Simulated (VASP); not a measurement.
# Li2Pt (P1) in VASP: notebook

The runs below take Li2Pt through relaxation of the atoms, with LDA.

All numbers are computed with VASP 6.6.1; they aren't measurements. Logs are shortened: lines on timing, memory, paths and dates and some standing lists are left out, and cuts for length are marked.

### 1 The cell of the first run

The typed cell holds 3 atoms: a = 4.186 Å, b = 4.186 Å, c = 2.661 Å, α = 90.00°, β = 90.00°, γ = 120.00°.

### 2 Relaxation of the atoms, LDA

INCAR

```
SYSTEM = Li2Pt
ALGO = Normal ; EDIFF = 1E-7
EDIFFG = -0.005 ; ENCUT = 650
GGA = CA ; GGA_COMPAT = .False.
IBRION = 2 ; ISIF = 2
ISMEAR = -1 ; LASPH = .True.
LCHARG = .False. ; LREAL = .False.
LWAVE = .False. ; NELM = 120
NELMIN = 4 ; NSW = 80
PREC = Accurate ; SIGMA = 0.05
```

KPOINTS

```
k-points
0
Gamma
  5 5 6
  0 0 0
```

POSCAR

```
Li2Pt
1.0
    4.1860000000      0.0000000000      0.0000000000
   -2.0930000000      3.6251800000      0.0000000000
    0.0000000000      0.0000000000      2.6610000000
Li Pt
2 1
Direct
    0.3484800000      0.6252900000      0.5563700000
    0.6666666667      0.3333333333      0.5000000000
    0.0000000000      0.0000000000      0.0000000000
```

Potentials or basis: VASP PAW LDA potentials, release 64 (Li_sv, Pt).

Command:

```bash
$ cat potpaw_LDA.64/Li_sv/POTCAR potpaw_LDA.64/Pt/POTCAR > POTCAR
$ mpirun -np 1 vasp_std > vasp.out
```

OUTCAR:

```text
SYSTEM = Li2Pt
   EDIFF = 1E-7
   EDIFFG = -0.005
   ENCUT = 650
   GGA = CA
   IBRION = 2
   ISIF = 2
   ISMEAR = -1
   LASPH = .True.
   LREAL = .False.
   NELM = 120
   NELMIN = 4
   NSW = 80
   PREC = Accurate

 ion  position               nearest neighbor table
   1  0.348  0.625  0.556-   2 2.22   2 2.48   3 2.56   2 2.58   3 2.65   3 2.71   3 2.80   3 2.88
                             3 3.01
   2  0.667  0.333  0.500-   1 2.22   1 2.48   1 2.58   3 2.76   3 2.76   3 2.76   3 2.76   3 2.76
                             3 2.76
   3  0.000  0.000  0.000-   1 2.56   1 2.65   1 2.71   2 2.76   2 2.76   2 2.76   2 2.76   2 2.76
                             2 2.76   1 2.80   1 2.88   1 3.01

  LATTYP: Found a hexagonal cell.
 ALAT       =     4.1860000000
 C/A-ratio  =     0.6356903966

  Lattice vectors:

 A1 = (   4.1860000000,   0.0000000000,   0.0000000000)
 A2 = (  -2.0930000000,   3.6251800000,   0.0000000000)
 A3 = (   0.0000000000,   0.0000000000,   2.6610000000)

Analysis of symmetry for initial positions (statically):
=====================================================================
 Subroutine PRICEL returns:
 Original cell was already a primitive cell.

 Routine SETGRP: Setting up the symmetry group for a
 hexagonal supercell.

 Subroutine GETGRP returns: Found  1 space group operations
 (whereof  1 operations were pure point group operations)
 out of a pool of 24 trial point group operations.

The static configuration has the point symmetry C_1 .

Analysis of symmetry for dynamics (positions and initial velocities):
=====================================================================
 Subroutine PRICEL returns:
 Original cell was already a primitive cell.

 Routine SETGRP: Setting up the symmetry group for a
 hexagonal supercell.

 Subroutine GETGRP returns: Found  1 space group operations
 (whereof  1 operations were pure point group operations)
 out of a pool of 24 trial point group operations.

The dynamic configuration has the point symmetry C_1 .

 Subroutine INISYM returns: Found  1 space group operations
 (whereof  1 operations are pure point group operations),
 and found     1 'primitive' translations

----------------------------------------------------------------------------------------

                                     Primitive cell

  volume of cell :      40.3807

  direct lattice vectors                    reciprocal lattice vectors
     4.186000000  0.000000000  0.000000000     0.238891543  0.137924186  0.000000000
    -2.093000000  3.625180000  0.000000000     0.000000000  0.275848372  0.000000000
     0.000000000  0.000000000  2.661000000     0.000000000  0.000000000  0.375798572

  length of vectors
     4.186000000  4.185997973  2.661000000     0.275848238  0.275848372  0.375798572

  position of ions in fractional coordinates (direct lattice)
     0.348480000  0.625290000  0.556370000
     0.666666667  0.333333333  0.500000000
     0.000000000  0.000000000  0.000000000

  ion indices of the primitive-cell ions
   primitive index   ion index
                 1           1
                 2           2
                 3           3

----------------------------------------------------------------------------------------

 KPOINTS: k-points

Automatic generation of k-mesh.
 Grid dimensions read from file:
 generate k-points for:    5    5    6

 Generating k-lattice:

  Cartesian coordinates                     Fractional coordinates (reciprocal lattice)
     0.047778309  0.027584837  0.000000000     0.200000000  0.000000000  0.000000000
     0.000000000  0.055169674  0.000000000     0.000000000  0.200000000  0.000000000
     0.000000000  0.000000000  0.062633095     0.000000000  0.000000000  0.166666667

  Length of vectors
     0.055169648  0.055169674  0.062633095

  Shift w.r.t. Gamma in fractional coordinates (k-lattice)
     0.000000000  0.000000000  0.000000000

 Subroutine IBZKPT returns following result:
 ===========================================

 Found     76 irreducible k-points:

 Following reciprocal coordinates:
            Coordinates               Weight
  0.000000  0.000000  0.000000      1.000000
  0.200000  0.000000  0.000000      2.000000
  0.000000  0.200000  0.000000      2.000000
 -0.200000  0.200000  0.000000      2.000000
  0.400000  0.000000  0.000000      2.000000
  0.000000  0.400000  0.000000      2.000000
[... 16 lines left out ...]
 -0.400000  0.400000  0.166667      2.000000
 -0.400000 -0.000000  0.166667      2.000000
 [... further k-points ...]
   k-points           NKPTS =     76   k-points in BZ     NKDIM =     76   number of bands    NBANDS=     12
   number of dos      NEDOS =    301   number of ions     NIONS =      3
   total plane-waves  NPLWV =  31104
   dimension x,y,z NGX =    36 NGY =   36 NGZ =   24
   dimension x,y,z NGXF=    72 NGYF=   72 NGZF=   48
   ions per type =               2   1
   NGX,Y,Z   is equivalent  to a cutoff of  14.30, 14.30, 14.99 a.u.
   NGXF,Y,Z  is equivalent  to a cutoff of  28.59, 28.59, 29.99 a.u.
 SYSTEM =  Li2Pt
   PREC   = accura    normal or accurate (medium, high low for compatibility)
   ISTART =      0    job   : 0-new  1-cont  2-samecut
   ICHARG =      2    charge: 1-file 2-atom 10-const
   ISPIN  =      1    spin polarized calculation?
   LNONCOLLINEAR =      F non collinear calculations
   LSORBIT =      F    spin-orbit coupling
   LASPH  =      T    aspherical Exc in radial PAW
   ENCUT  =  650.0 eV  47.77 Ry    6.91 a.u.   8.70  8.70  5.53*2*pi/ulx,y,z
   NELM   =    120;   NELMIN=  4; NELMDL= -5     # of ELM steps
   EDIFF  = 0.1E-06   stopping-criterion for ELM
   LREAL  =      F    real-space projection
   EDIFFG = -.5E-02   stopping-criterion for IOM
   NSW    =     80    number of steps for IOM
   IBRION =      2    ionic relax: 0-MD 1-quasi-New 2-CG
   NFREE  =      1    steps in history (QN), initial steepest desc. (CG)
   ISIF   =      2    stress and relaxation
   ISYM   =      2    0-nonsym 1-usesym 2-fastsym
   POTIM  = 0.5000    time-step for ionic-motion
   TEBEG  =    0.0;   TEEND  =   0.0 temperature during run
   PSTRESS=    0.0 pullay stress
   NELECT =      16.0000    total number of electrons
   NUPDOWN=      -1.0000    fix difference up-down
   EMIN   =  10.00;   EMAX   =-10.00  energy-range for DOS
   EFERMI =   0.00;   METHOD = LEGACY
   ISMEAR =    -1;   SIGMA  =   0.05  broadening in eV -4-tet -1-fermi 0-gaus
   EFERMI_NEDOS =   21; number of points for ismear=-14 and -15
   IALGO  =     38    algorithm
   IMIX   =      4    mixing-type and parameters
     AMIX     =   0.40;   BMIX     =  1.00
     AMIX_MAG =   1.60;   BMIX_MAG =  1.00
  volume/ion in A,a.u.               =      13.46        90.83
  Fermi-wavevector in a.u.,A,eV,Ry     =   1.202422  2.272248 19.671559  1.445819
  Thomas-Fermi vector in A             =   2.338204
   LORBIT       =      0    0 simple, 1 ext, 2 COOP (PROOUT), +10 PAW based schemes
   GGA     = CA    functional components
   LHFCALC =     F    Hartree Fock is set to
   AEXX    =    0.0000 exact exchange contribution
   IVDW    =     0    specifies the selected vdW correction
   LEPSILON=     F    determine dielectric tensor
   LRPA    =     F    only Hartree local field effects (RPA)
 conjugate gradient relaxation of ions
 non-spin polarized calculation
  energy-cutoff  :      650.00
  volume of cell :       40.38
 maximum number of plane-waves:      1541
   NGX = 17   NGY = 17   NGZ = 11

--------------------------------------- Ionic step        1  -------------------------------------------

 number of electron      16.0000002 magnetization

 Free energy of the ion-electron system (eV)
  ---------------------------------------------------
  ext. energy  EPLUGINS =         0.00000000
  ---------------------------------------------------
  free energy    TOTEN  =       -13.14929455 eV

  energy without entropy =      -13.13976190  energy(sigma->0) =      -13.14452823

------------------------ aborting loop because EDIFF is reached ----------------------------------------

  FORCE on cell =-STRESS in cart. coord.  units (eV):
  Direction    XX          YY          ZZ          XY          YZ          ZX
  --------------------------------------------------------------------------------------
  -------------------------------------------------------------------------------------
  Total       -0.4962753     -1.0820879     -1.4386287     -0.3257800     -0.0478009      0.0102505
  in kB      -19.6906269    -42.9338132    -57.0802204    -12.9259169     -1.8965892      0.4067053
  external PRESSURE =     -39.9015535 kB  Pullay stress =       0.0000000 kB
[... 92 lines left out ...]
  FREE ENERGIE OF THE ION-ELECTRON SYSTEM (eV)
  ---------------------------------------------------
  free  energy   TOTEN  =       -13.2323321717 eV

  energy  without entropy=      -13.2227829162  energy(sigma->0) =      -13.22755754

[... ionic steps 4 to 24 ...]

--------------------------------------- Ionic step       25  -------------------------------------------

 number of electron      15.9999997 magnetization

------------------------ aborting loop because EDIFF is reached ----------------------------------------
[... 69 lines left out ...]
--------------------------------------- Ionic step       27  -------------------------------------------

 number of electron      15.9999996 magnetization

 Free energy of the ion-electron system (eV)
  ---------------------------------------------------
  ext. energy  EPLUGINS =         0.00000000
  ---------------------------------------------------
  free energy    TOTEN  =       -13.23779075 eV

  energy without entropy =      -13.22826883  energy(sigma->0) =      -13.23302979

 E-fermi :   5.1300     XC(G=0): -10.4471

 val. band max:        4.7578456019   @ k =   0.2000   0.2000   0.0000
 cond. band min:       5.1410872996   @ k =   0.4000   0.4000   0.0000
 fundamental gap:      0.3832416977
 Fermi energy:         5.1300001519

 k-point     1 :       0.0000    0.0000    0.0000
  band No.  band energies     occupation
      1     -39.6424      2.00000
      2     -39.5329      2.00000
      3      -1.5152      2.00000
      4       0.7150      2.00000
      5       1.7632      2.00000
      6       1.7635      2.00000
      7       4.4582      2.00000
      8       4.4585      2.00000
      9       8.9153      0.00000
     10       8.9168      0.00000
     11      11.4887      0.00000
     12      11.4902      0.00000
[... 331 lines left out ...]
 k-point    24 :      -0.4000   -0.0000    0.1667
  band No.  band energies     occupation
      1     -39.6029      2.00000
      2     -39.5560      2.00000
      3       0.0795      2.00000
      4       1.5702      2.00000
      5       2.2377      2.00000
      6       2.7816      2.00000
      7       3.0991      2.00000
      8       3.1184      2.00000
      9       5.2356      0.21578
     10       7.3319      0.00000
     11      12.6149      0.00000
     12      15.3901      0.00000

 [... further k-points ...]

------------------------ aborting loop because EDIFF is reached ----------------------------------------

  FORCE on cell =-STRESS in cart. coord.  units (eV):
  Direction    XX          YY          ZZ          XY          YZ          ZX
  --------------------------------------------------------------------------------------
  -------------------------------------------------------------------------------------
  Total       -0.9581528     -0.9586348     -1.5116186      0.0007485     -0.0000149     -0.0001153
  in kB      -38.0164621    -38.0355860    -59.9762272      0.0296970     -0.0005922     -0.0045747
  external PRESSURE =     -45.3427584 kB  Pullay stress =       0.0000000 kB
[... 18 lines left out ...]
  FREE ENERGIE OF THE ION-ELECTRON SYSTEM (eV)
  ---------------------------------------------------
  free  energy   TOTEN  =       -13.2377907514 eV

  energy  without entropy=      -13.2282688305  energy(sigma->0) =      -13.23302979

 reached required accuracy - stopping structural energy minimisation
```

Wall time 4.3 min (1 thread of AMD EPYC 9R45 (Zen 5), shared host); peak memory 0.17 GiB.

What came out:

* Free energy: -13.2378 eV
* Energy gained by relaxing: 29.5 meV/atom
* Ionic steps: 27
* Pressure after relaxing: -4.5 GPa
* Band gap on the k mesh: zero (bands 8 and 9 overlap by 1.71 eV)

Forces in eV/Å, atoms in the order of the input:
```
Li   0.001 -0.001  0.001
Li  -0.001 -0.001  0.000
Pt   0.000  0.002 -0.002
```

Stress tensor (GPa, compression positive):
```
-3.80  0.00  0.00
 0.00 -3.80  0.00
 0.00  0.00 -6.00
```

Step by step:
| step | energy change (eV) | largest force (eV/Å) | pressure (GPa) |
| --- | --- | --- | --- |
| 1 | 0.0000 | 0.7897 | -3.99 |
| 2 | -0.0413 | 0.5587 | -4.29 |
| 3 | -0.0830 | 0.1461 | -4.64 |
| 4 | -0.0833 | 0.1374 | -4.65 |
| 5 | -0.0854 | 0.0977 | -4.68 |
| 6 | -0.0875 | 0.0204 | -4.71 |
| 7 | -0.0875 | 0.0203 | -4.71 |
| 8 | -0.0876 | 0.0142 | -4.71 |
| 9 | -0.0876 | 0.0118 | -4.71 |
| 10 | -0.0877 | 0.0077 | -4.71 |
| 11 | -0.0877 | 0.0080 | -4.71 |
| 12 | -0.0877 | 0.0081 | -4.70 |
| 13 | -0.0878 | 0.0094 | -4.70 |
| 14 | -0.0879 | 0.0139 | -4.68 |
| 15 | -0.0880 | 0.0255 | -4.64 |
| 16 | -0.0880 | 0.0497 | -4.55 |
| 17 | -0.0881 | 0.0336 | -4.61 |
| 18 | -0.0881 | 0.0334 | -4.61 |
| 19 | -0.0881 | 0.0327 | -4.60 |
| 20 | -0.0882 | 0.0312 | -4.59 |
| 21 | -0.0882 | 0.0282 | -4.57 |
| 22 | -0.0884 | 0.0237 | -4.54 |
| 23 | -0.0883 | 0.0227 | -4.45 |
| 24 | -0.0884 | 0.0233 | -4.51 |
| 25 | -0.0884 | 0.0188 | -4.52 |
| 26 | -0.0885 | 0.0054 | -4.53 |
| 27 | -0.0885 | 0.0025 | -4.53 |

Final structure:
```
CELL_PARAMETERS angstrom
4.18600 0.00000 0.00000
-2.09300 3.62518 0.00000
0.00000 0.00000 2.66100
ATOMIC_POSITIONS crystal
Li 0.33836 0.65294 0.58172
Li 0.67179 0.31961 0.45561
Pt 0.00500 0.98608 0.01904
```

Caveat: the k points lie up to 0.39 Å⁻¹ apart, too coarse for converged energies and pressures of a metal; spin-orbit coupling is left out, which moves the levels of the heavy elements.

### 3 Relaxation of the atoms, LDA

INCAR

```
  PREC = Accurate
  ENCUT = 650
  EDIFF = 1E-7
  ISMEAR = -1
  SIGMA = 0.05
  LREAL = False
  LASPH = True
  NELM = 120
  ALGO = Normal
  ISIF = 2
  LWAVE = False
  LCHARG = False
  GGA = CA
  IBRION = 2
  NSW = 80
  EDIFFG = -0.005
  GGA_COMPAT = False
  NELMIN = 4
```

KPOINTS

```
Automatic mesh
0
Gamma
  5 5 6
```

POSCAR is that of step 2.

Potentials or basis: VASP PAW LDA potentials, release 64 (Li_sv, Pt).

Command:

```bash
$ cat potpaw_LDA.64/Li_sv/POTCAR potpaw_LDA.64/Pt/POTCAR > POTCAR
$ mpirun -np 1 vasp_std > vasp.out
```

Wall time 4.3 min (1 thread of AMD EPYC 9R45 (Zen 5), shared host); peak memory 0.17 GiB.

Results (log left out):

| Property | Result |
| --- | --- |
| Free energy | -13.2378 eV |
| Energy gained by relaxing | 29.5 meV/atom |
| Ionic steps | 27 |
| Pressure after relaxing | -4.5 GPa |
| Band gap on the k mesh | zero (bands 8 and 9 overlap by 1.71 eV) |

Forces in eV/Å, atoms in the order of the input:
```
Li   0.001 -0.001  0.001
Li  -0.001 -0.001  0.000
Pt   0.000  0.002 -0.002
```

Stress tensor (GPa, compression positive):
```
-3.80  0.00  0.00
 0.00 -3.80  0.00
 0.00  0.00 -6.00
```

The path:
```
step  energy change (eV)  largest force (eV/Å)  pressure (GPa)
   1              0.0000                0.7897           -3.99
   2             -0.0413                0.5587           -4.29
   3             -0.0830                0.1461           -4.64
   4             -0.0833                0.1374           -4.65
   5             -0.0854                0.0977           -4.68
   6             -0.0875                0.0204           -4.71
   7             -0.0875                0.0203           -4.71
   8             -0.0876                0.0142           -4.71
   9             -0.0876                0.0118           -4.71
  10             -0.0877                0.0077           -4.71
  11             -0.0877                0.0080           -4.71
  12             -0.0877                0.0081           -4.70
  13             -0.0878                0.0094           -4.70
  14             -0.0879                0.0139           -4.68
  15             -0.0880                0.0255           -4.64
  16             -0.0880                0.0497           -4.55
  17             -0.0881                0.0336           -4.61
  18             -0.0881                0.0334           -4.61
  19             -0.0881                0.0327           -4.60
  20             -0.0882                0.0312           -4.59
  21             -0.0882                0.0282           -4.57
  22             -0.0884                0.0237           -4.54
  23             -0.0883                0.0227           -4.45
  24             -0.0884                0.0233           -4.51
  25             -0.0884                0.0188           -4.52
  26             -0.0885                0.0054           -4.53
  27             -0.0885                0.0025           -4.53
```

Final structure:
```yaml
crystal:
  lattice:
    - [4.18600, 0.00000, 0.00000]
    - [-2.09300, 3.62518, 0.00000]
    - [0.00000, 0.00000, 2.66100]
  atoms:
    - { symbol: Li, position: [0.33836, 0.65294, 0.58172] }
    - { symbol: Li, position: [0.67179, 0.31961, 0.45561] }
    - { symbol: Pt, position: [0.00500, 0.98608, 0.01904] }
```

Levels at points of the mesh, in eV from the Fermi level:
| k point | band 6 | band 7 | band 8 | band 9 | band 10 | band 11 |
| --- | --- | --- | --- | --- | --- | --- |
| (0.00, 0.00, 0.00) | -3.37 | -0.67 | -0.67 | 3.79 | 3.79 | 6.36 |
| (0.00, 0.00, 0.50) | -2.20 | -2.20 | 0.40 | 2.85 | 6.51 | 6.52 |

Caveat: the k points lie up to 0.39 Å⁻¹ apart, too coarse for converged energies and pressures of a metal; spin-orbit coupling is left out, which moves the levels of the heavy elements.

The gap in the log of VASP goes by the Fermi energy; the results here count the filled bands.